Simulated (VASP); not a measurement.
Crystal: TlSbO2.

```
Tl O Sb
1.0
    -2.54707    2.54707    5.51765
     2.54707   -2.54707    5.51765
     2.54707    2.54707   -5.51765
Tl O Sb
2 4 2
Direct
  0.75000 0.25000 0.50000
  0.00000 0.00000 0.00000
  0.45459 0.95459 0.50000
  0.70459 0.70459 0.00000
  0.04541 0.54541 0.50000
  0.29541 0.29541 0.00000
  0.25000 0.75000 0.50000
  0.50000 0.50000 0.00000
```

* Program: VASP 6.6.1
* Task: relaxation of cell and atoms
* Functional: r2SCAN
* Potentials or basis: VASP PAW PBE potentials, release 64 (Tl_d, O, Sb)
* Cutoff: 660 eV
* k mesh: 6 × 6 × 6
* Occupations: fermi-dirac, width 0.02 eV
* Spin: no spin polarisation

At the start: pressure -3.1 GPa; volume 17.90 Å³/atom.

Question: Where does the relaxation end?

Answer: Over 14 steps the energy falls by 6.3 meV/atom and the volume is 17.28 Å³/atom (-3.5 %); space group I4_1/amd (No. 141, to 0.1 Å) before and after.

The path:
```
step  energy change (eV)  largest force (eV/Å)  pressure (GPa)  volume (Å³)
   1              0.0000                0.1864           -3.11       143.18
   2             -0.0310                0.1917            2.02       136.10
   3             -0.0492                0.0392           -0.04       138.70
   4             -0.0492                0.0443            0.02       138.61
   5             -0.0494                0.0347            0.04       138.51
   6             -0.0497                0.0115            0.08       138.28
   7             -0.0499                0.0002           -0.06       138.45
   8             -0.0499                0.0048           -0.12       138.52
   9             -0.0501                0.0001           -0.09       138.47
  10             -0.0502                0.0048           -0.05       138.41
  11             -0.0502                0.0149            0.04       138.29
  12             -0.0502                0.0082           -0.02       138.37
  13             -0.0502                0.0070           -0.01       138.33
  14             -0.0503                0.0041            0.03       138.24
```

Final structure:
```cif
data_structure
_symmetry_space_group_name_H-M 'P 1'
_symmetry_Int_Tables_number 1
_cell_length_a 6.4896
_cell_length_b 6.4896
_cell_length_c 6.4896
_cell_angle_alpha 134.196
_cell_angle_beta 134.196
_cell_angle_gamma 66.783
_cell_volume 138.24
loop_
_atom_site_label
_atom_site_type_symbol
_atom_site_fract_x
_atom_site_fract_y
_atom_site_fract_z
_atom_site_occupancy
Tl1 Tl 0.75000 0.25000 0.50000 1
Tl2 Tl 0.00000 0.00000 0.00000 1
O1 O 0.45530 0.95530 0.50000 1
O2 O 0.70530 0.70530 0.00000 1
O3 O 0.04470 0.54470 0.50000 1
O4 O 0.29470 0.29470 0.00000 1
Sb1 Sb 0.25000 0.75000 0.50000 1
Sb2 Sb 0.50000 0.50000 0.00000 1
```

Caveat: the PAW data sets were made with another functional, which shifts forces and pressure a little.

Cost: the r2SCAN cell relaxation behind this (8 atoms in its input) took 42 min of wall time on 4 MPI ranks of Intel Xeon 6975P-C (Granite Rapids). The command was `mpirun -np 4 vasp_std > vasp.out`. The host was shared with other jobs.
